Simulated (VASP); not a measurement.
# DyZr2Se (P4/mmm) in VASP: notebook

The runs below take DyZr2Se through single point, with PBE.

All numbers are computed with VASP 6.6.1; they aren't measurements. Logs are shortened: lines on timing, memory, paths and dates and some standing lists are left out, and cuts for length are marked.

## Step 1: The cell of the first run

Symmetry: P4/mmm, No. 123, tetragonal system. The conventional cell has a = 4.048 Å, b = 4.048 Å, c = 5.994 Å, α = 90.00°, β = 90.00°, γ = 90.00°. Dy (site symmetry 4/mmm) has 6 Zr at 2.86 to 3.00 Å within 3.8 Å. Zr (site symmetry 4/mmm) has 4 Dy at 2.86 Å and 2 Se at 3.00 Å within 3.8 Å. Zr (site symmetry 4/mmm) has 4 Se at 2.86 Å and 2 Dy at 3.00 Å within 3.8 Å. Within 3.8 Å of Se (site symmetry 4/mmm) lie 6 Zr at 2.86 to 3.00 Å.

The cell was generated, and may not be a known phase.

## Step 2: Single point, PBE

INCAR

```
SYSTEM = DyZr2Se
PREC = Accurate ; ENCUT = 690
EDIFF = 1E-6 ; ISMEAR = 0
SIGMA = 0.1 ; LREAL = .FALSE.
LASPH = .TRUE. ; NELM = 300
ALGO = All ; ISIF = 2
LWAVE = .FALSE. ; LCHARG = .FALSE.
GGA = PE ; NBANDS = 33
GGA_COMPAT = .FALSE. ; LMAXMIX = 6
ISEARCH = 1 ; KPAR = 4
```

KPOINTS

```
regular mesh
0
G
  12 12 8
  0 0 0
```

POSCAR

```
DyZr2Se
1.0
    4.0481115850      0.0000000000      0.0000000000
    0.0000000000      4.0481115850      0.0000000000
    0.0000000000      0.0000000000      5.9936132463
Dy Zr Se
1 2 1
Direct
    0.5000000000      0.5000000000      0.5000000000
    0.0000000000      0.0000000000      0.5000000000
    0.5000000000      0.5000000000      0.0000000000
    0.0000000000      0.0000000000      0.0000000000
```

Potentials or basis: VASP PAW PBE potentials, release 64 (Dy, Zr_sv, Se).

Run with:

```bash
cat potpaw_PBE.64/Dy/POTCAR potpaw_PBE.64/Zr_sv/POTCAR potpaw_PBE.64/Se/POTCAR > POTCAR
mpirun -np 4 vasp_std > vasp.out
```

OUTCAR:

```text
SYSTEM = DyZr2Se
   PREC = Accurate
   ENCUT = 690
   EDIFF = 1E-6
   ISMEAR = 0
   LREAL = .FALSE.
   LASPH = .TRUE.
   NELM = 300
   ISIF = 2
   GGA = PE

 ion  position               nearest neighbor table
   1  0.500  0.500  0.500-   2 2.86   2 2.86   2 2.86   2 2.86   3 3.00   3 3.00
   2  0.000  0.000  0.500-   1 2.86   1 2.86   1 2.86   1 2.86   4 3.00   4 3.00
   3  0.500  0.500  0.000-   4 2.86   4 2.86   4 2.86   4 2.86   1 3.00   1 3.00
   4  0.000  0.000  0.000-   3 2.86   3 2.86   3 2.86   3 2.86   2 3.00   2 3.00

  LATTYP: Found a simple tetragonal cell.
 ALAT       =     4.0481115850
 C/A-ratio  =     1.4805948701

  Lattice vectors:

 A1 = (   4.0481115850,   0.0000000000,   0.0000000000)
 A2 = (   0.0000000000,   4.0481115850,   0.0000000000)
 A3 = (   0.0000000000,   0.0000000000,   5.9936132463)

Analysis of symmetry for initial positions (statically):
=====================================================================
 Subroutine PRICEL returns:
 Original cell was already a primitive cell.

 Routine SETGRP: Setting up the symmetry group for a
 simple tetragonal supercell.

 Subroutine GETGRP returns: Found 16 space group operations
 (whereof 16 operations were pure point group operations)
 out of a pool of 16 trial point group operations.

The static configuration has the point symmetry D_4h.

Analysis of symmetry for dynamics (positions and initial velocities):
=====================================================================
 Subroutine PRICEL returns:
 Original cell was already a primitive cell.

 Routine SETGRP: Setting up the symmetry group for a
 simple tetragonal supercell.

 Subroutine GETGRP returns: Found 16 space group operations
 (whereof 16 operations were pure point group operations)
 out of a pool of 16 trial point group operations.

The dynamic configuration has the point symmetry D_4h.

 Subroutine INISYM returns: Found 16 space group operations
 (whereof 16 operations are pure point group operations),
 and found     1 'primitive' translations

----------------------------------------------------------------------------------------

                                     Primitive cell

  volume of cell :      98.2186

  direct lattice vectors                    reciprocal lattice vectors
     4.048111585  0.000000000  0.000000000     0.247028764  0.000000000  0.000000000
     0.000000000  4.048111585  0.000000000     0.000000000  0.247028764  0.000000000
     0.000000000  0.000000000  5.993613246     0.000000000  0.000000000  0.166844266

  length of vectors
     4.048111585  4.048111585  5.993613246     0.247028764  0.247028764  0.166844266

  position of ions in fractional coordinates (direct lattice)
     0.500000000  0.500000000  0.500000000
     0.000000000  0.000000000  0.500000000
     0.500000000  0.500000000  0.000000000
     0.000000000  0.000000000  0.000000000

  ion indices of the primitive-cell ions
   primitive index   ion index
                 1           1
                 2           2
                 3           3
                 4           4

----------------------------------------------------------------------------------------

 KPOINTS: regular mesh

Automatic generation of k-mesh.
 Grid dimensions read from file:
 generate k-points for:   12   12    8

 Generating k-lattice:

  Cartesian coordinates                     Fractional coordinates (reciprocal lattice)
     0.020585730  0.000000000  0.000000000     0.083333333  0.000000000  0.000000000
     0.000000000  0.020585730  0.000000000     0.000000000  0.083333333  0.000000000
     0.000000000  0.000000000  0.020855533     0.000000000  0.000000000  0.125000000

  Length of vectors
     0.020585730  0.020585730  0.020855533

  Shift w.r.t. Gamma in fractional coordinates (k-lattice)
     0.000000000  0.000000000  0.000000000

 Subroutine IBZKPT returns following result:
 ===========================================

 Found    140 irreducible k-points:

 Following reciprocal coordinates:
            Coordinates               Weight
  0.000000  0.000000  0.000000      1.000000
  0.083333  0.000000  0.000000      4.000000
  0.166667  0.000000  0.000000      4.000000
  0.250000  0.000000  0.000000      4.000000
  0.333333  0.000000  0.000000      4.000000
  0.416667  0.000000  0.000000      4.000000
[... 16 lines left out ...]
  0.333333  0.333333  0.000000      4.000000
  0.416667  0.333333  0.000000      8.000000
 [... further k-points ...]
   k-points           NKPTS =    140   k-points in BZ     NKDIM =    140   number of bands    NBANDS=     33
   number of dos      NEDOS =    301   number of ions     NIONS =      4
   total plane-waves  NPLWV =  69984
   dimension x,y,z NGX =    36 NGY =   36 NGZ =   54
   dimension x,y,z NGXF=    72 NGYF=   72 NGZF=  108
   ions per type =               1   2   1
   NGX,Y,Z   is equivalent  to a cutoff of  14.78, 14.78, 14.98 a.u.
   NGXF,Y,Z  is equivalent  to a cutoff of  29.57, 29.57, 29.96 a.u.
 SYSTEM =  DyZr2Se
   PREC   = accura    normal or accurate (medium, high low for compatibility)
   ISTART =      0    job   : 0-new  1-cont  2-samecut
   ICHARG =      2    charge: 1-file 2-atom 10-const
   ISPIN  =      1    spin polarized calculation?
   LNONCOLLINEAR =      F non collinear calculations
   LSORBIT =      F    spin-orbit coupling
   LASPH  =      T    aspherical Exc in radial PAW
   ENCUT  =  690.0 eV  50.71 Ry    7.12 a.u.   8.67  8.67 12.84*2*pi/ulx,y,z
   NELM   =    300;   NELMIN=  2; NELMDL= -5     # of ELM steps
   EDIFF  = 0.1E-05   stopping-criterion for ELM
   LREAL  =      F    real-space projection
   EDIFFG = 0.1E-04   stopping-criterion for IOM
   NSW    =      0    number of steps for IOM
   IBRION =     -1    ionic relax: 0-MD 1-quasi-New 2-CG
   NFREE  =      0    steps in history (QN), initial steepest desc. (CG)
   ISIF   =      2    stress and relaxation
   ISYM   =      2    0-nonsym 1-usesym 2-fastsym
   POTIM  = 0.5000    time-step for ionic-motion
   TEBEG  =    0.0;   TEEND  =   0.0 temperature during run
   PSTRESS=    0.0 pullay stress
   NELECT =      50.0000    total number of electrons
   NUPDOWN=      -1.0000    fix difference up-down
   EMIN   =  10.00;   EMAX   =-10.00  energy-range for DOS
   EFERMI =   0.00;   METHOD = LEGACY
   ISMEAR =     0;   SIGMA  =   0.10  broadening in eV -4-tet -1-fermi 0-gaus
   EFERMI_NEDOS =   21; number of points for ismear=-14 and -15
   IALGO  =     58    algorithm
   IMIX   =      4    mixing-type and parameters
     AMIX     =   0.40;   BMIX     =  1.00
     AMIX_MAG =   1.60;   BMIX_MAG =  1.00
  volume/ion in A,a.u.               =      24.55       165.70
  Fermi-wavevector in a.u.,A,eV,Ry     =   1.307175  2.470202 23.248350  1.708706
  Thomas-Fermi vector in A             =   2.437927
   LORBIT       =      0    0 simple, 1 ext, 2 COOP (PROOUT), +10 PAW based schemes
   GGA     = PE    functional components
   LHFCALC =     F    Hartree Fock is set to
   AEXX    =    0.0000 exact exchange contribution
   IVDW    =     0    specifies the selected vdW correction
   LEPSILON=     F    determine dielectric tensor
   LRPA    =     F    only Hartree local field effects (RPA)
 non-spin polarized calculation
 Gauss-broadening in eV      SIGMA  =   0.10
  energy-cutoff  :      690.00
  volume of cell :       98.22
 maximum number of plane-waves:      4081
 NGX is ok and might be reduce to    36

 number of electron      49.9999997 magnetization

 Free energy of the ion-electron system (eV)
  ---------------------------------------------------
  ext. energy  EPLUGINS =         0.00000000
  ---------------------------------------------------
  free energy    TOTEN  =       -24.13475729 eV

  energy without entropy =      -23.94967758  energy(sigma->0) =      -24.04221743

 E-fermi :   6.4351     XC(G=0): -10.5753

 val. band max:        6.4349588756   @ k =   0.3333   0.2500   0.3750
 cond. band min:       6.4352854018   @ k =   0.5000   0.2500   0.0000
 fundamental gap:      0.0003265262
 Fermi energy:         6.4351016307

 k-point     1 :       0.0000    0.0000    0.0000
  band No.  band energies     occupation
      1     -43.2256      2.00000
      2     -42.4090      2.00000
      3     -38.2145      2.00000
      4     -21.3473      2.00000
      5     -21.3473      2.00000
      6     -21.1165      2.00000
[... 25 lines left out ...]
     32       7.9568      0.00000
     33       8.6380      0.00000

 k-point     2 :       0.0833    0.0000    0.0000
  band No.  band energies     occupation
      1     -43.2255      2.00000
      2     -42.4084      2.00000
      3     -38.2152      2.00000
      4     -21.3518      2.00000
      5     -21.3466      2.00000
      6     -21.1158      2.00000
[... 25 lines left out ...]
     32       8.2480      0.00000
     33       8.6017      0.00000

 k-point     3 :       0.1667    0.0000    0.0000
  band No.  band energies     occupation
      1     -43.2250      2.00000
      2     -42.4067      2.00000
      3     -38.2172      2.00000
      4     -21.3639      2.00000
      5     -21.3448      2.00000
      6     -21.1140      2.00000
[... 25 lines left out ...]
     32       8.3615      0.00000
     33       8.4737      0.00000

 k-point     4 :       0.2500    0.0000    0.0000
  band No.  band energies     occupation
      1     -43.2244      2.00000
      2     -42.4045      2.00000
      3     -38.2198      2.00000
      4     -21.3805      2.00000
      5     -21.3423      2.00000
      6     -21.1115      2.00000
[... 673 lines left out ...]
     32       8.2775      0.00000
     33       8.6884      0.00000

 k-point    23 :       0.3333    0.3333    0.0000
  band No.  band energies     occupation
      1     -43.2221      2.00000
      2     -42.3987      2.00000
      3     -38.2208      2.00000
      4     -21.3871      2.00000
      5     -21.3844      2.00000
      6     -21.1045      2.00000
[... 25 lines left out ...]
     32       8.2769      0.00000
     33       8.9485      0.00000

 k-point    24 :       0.4167    0.3333    0.0000
  band No.  band energies     occupation
      1     -43.2216      2.00000
      2     -42.3979      2.00000
      3     -38.2204      2.00000
      4     -21.3969      2.00000
      5     -21.3830      2.00000
      6     -21.1034      2.00000
[... 25 lines left out ...]
     32       8.5398      0.00000
     33       9.0377      0.00000

 [... further k-points ...]

------------------------ aborting loop because EDIFF is reached ----------------------------------------

  FORCE on cell =-STRESS in cart. coord.  units (eV):
  Direction    XX          YY          ZZ          XY          YZ          ZX
  --------------------------------------------------------------------------------------
  -------------------------------------------------------------------------------------
  Total       -1.9311419     -1.9311419     -1.9242612      0.0000000      0.0000000      0.0000000
  in kB      -31.5014910    -31.5014910    -31.3892500      0.0000000      0.0000000      0.0000000
  external PRESSURE =     -31.4640774 kB  Pullay stress =       0.0000000 kB

 VOLUME and BASIS-vectors are now :
 -----------------------------------------------------------------------------
  energy-cutoff  :      690.00
  volume of cell :       98.22
      direct lattice vectors                 reciprocal lattice vectors
     4.048111585  0.000000000  0.000000000     0.247028764  0.000000000  0.000000000
     0.000000000  4.048111585  0.000000000     0.000000000  0.247028764  0.000000000
     0.000000000  0.000000000  5.993613246     0.000000000  0.000000000  0.166844266

 POSITION                                       TOTAL-FORCE (eV/Angst)
 -----------------------------------------------------------------------------------
      2.02406      2.02406      2.99681         0.000000      0.000000      0.000000
      0.00000      0.00000      2.99681         0.000000      0.000000      0.000000
      2.02406      2.02406      0.00000         0.000000      0.000000      0.000000
      0.00000      0.00000      0.00000         0.000000      0.000000      0.000000
 -----------------------------------------------------------------------------------
    total drift:                                0.000000      0.000000      0.000000

  FREE ENERGIE OF THE ION-ELECTRON SYSTEM (eV)
  ---------------------------------------------------
  free  energy   TOTEN  =       -24.1347572905 eV

  energy  without entropy=      -23.9496791449  energy(sigma->0) =      -24.04221822
```

Wall time 32 min (4 MPI ranks of Intel Xeon Platinum 8375C at 2.90GHz (Ice Lake), shared host); peak memory 1.4 GiB.

Results:

| Property | Result |
| --- | --- |
| Free energy | -24.1348 eV |
| Pressure | -3.1 GPa |
| Band gap on the k mesh | zero (bands 25 and 26 overlap by 0.18 eV) |

Levels at points of the mesh, in eV from the Fermi level:
```tsv
k point	band 22	band 23	band 24	band 25	band 26	band 27	band 28	band 29
(0.00, 0.00, 0.00)	-0.69	-0.69	-0.10	-0.06	-0.06	-0.04	-0.04	-0.02
(0.50, 0.00, 0.00)	-0.17	-0.04	-0.02	0.03	0.23	0.38	0.65	0.78
(0.50, 0.50, 0.00)	-0.13	-0.13	-0.03	-0.03	-0.03	-0.02	-0.01	1.43
(0.00, 0.00, 0.50)	-0.21	-0.21	-0.08	-0.06	-0.06	-0.05	0.09	0.44
(0.50, 0.00, 0.50)	-0.17	-0.17	-0.15	0.13	0.15	0.60	0.96	1.83
(0.50, 0.50, 0.50)	-0.16	-0.13	-0.13	-0.07	-0.06	-0.03	0.15	0.15
```

Caveat: the cell stands under tension; spin-orbit coupling is left out, which moves the levels of the heavy elements; the run has no spin polarisation; semilocal functionals describe open f shells poorly, which spoils levels, moments and volumes. Spin polarisation is off, so any magnetic state and its effect on volume and gap are missing.

## Step 3: Single point, PBE

This run uses another cell than the first one, of 23.43 Å³/atom.

INCAR

```
PREC = Accurate
ENCUT = 690
EDIFF = 1E-6
ISMEAR = 0
SIGMA = 0.1
LREAL = F
LASPH = T
NELM = 300
ALGO = All
ISIF = 2
LWAVE = F
LCHARG = T
GGA = PE
LVHAR = T
NBANDS = 33
GGA_COMPAT = F
LMAXMIX = 6
ISEARCH = 1
KPAR = 4
```

KPOINTS

```
regular mesh
0
Gamma
  4 4 4
```

POSCAR

```
DyZr2Se
1.0
    4.0456203800      0.0000000000      0.0000000000
    0.0000000000      4.0456203800      0.0000000000
    0.0000000000      0.0000000000      5.7249842400
Dy Zr Se
1 2 1
Direct
    0.5000000000      0.5000000000      0.5000000000
    0.0000000000      0.0000000000      0.5000000000
    0.5000000000      0.5000000000      0.0000000000
    0.0000000000      0.0000000000      0.0000000000
```

Potentials or basis: VASP PAW PBE potentials, release 64 (Dy, Zr_sv, Se).

Run with:

```bash
cat potpaw_PBE.64/Dy/POTCAR potpaw_PBE.64/Zr_sv/POTCAR potpaw_PBE.64/Se/POTCAR > POTCAR
mpirun -np 4 vasp_std > vasp.out
```

Wall time 5.1 min (4 MPI ranks of Intel Xeon 6975P-C (Granite Rapids), shared host); peak memory 0.37 GiB.

Results (log left out):

```
Free energy            : -24.1973 eV
Pressure               : -0.9 GPa
Band gap on the k mesh : zero (bands 25 and 26 overlap by 0.14 eV)
```

Levels at points of the mesh, in eV from the Fermi level:
```
           k point  band 22  band 23  band 24  band 25  band 26  band 27  band 28  band 29
(0.00, 0.00, 0.00)    -0.97    -0.81    -0.10    -0.06    -0.06    -0.04    -0.03    -0.02
(0.50, 0.00, 0.00)    -0.17    -0.04    -0.02     0.06     0.13     0.25     0.56     0.61
(0.50, 0.50, 0.00)    -0.13    -0.13    -0.03    -0.03    -0.02    -0.02    -0.01     1.49
(0.00, 0.00, 0.50)    -0.29    -0.24    -0.09    -0.06    -0.06    -0.02     0.41     0.48
(0.50, 0.00, 0.50)    -0.18    -0.14    -0.14     0.00     0.34     0.59     0.95     1.89
(0.50, 0.50, 0.50)    -0.13    -0.10    -0.06    -0.02     0.03     0.03     0.19     0.19
```

Caveat: the k points lie up to 0.39 Å⁻¹ apart; spin-orbit coupling is left out, which moves the levels of the heavy elements; the run has no spin polarisation; semilocal functionals describe open f shells poorly, which spoils levels, moments and volumes. Spin polarisation is off, so any magnetic state and its effect on volume and gap are missing.
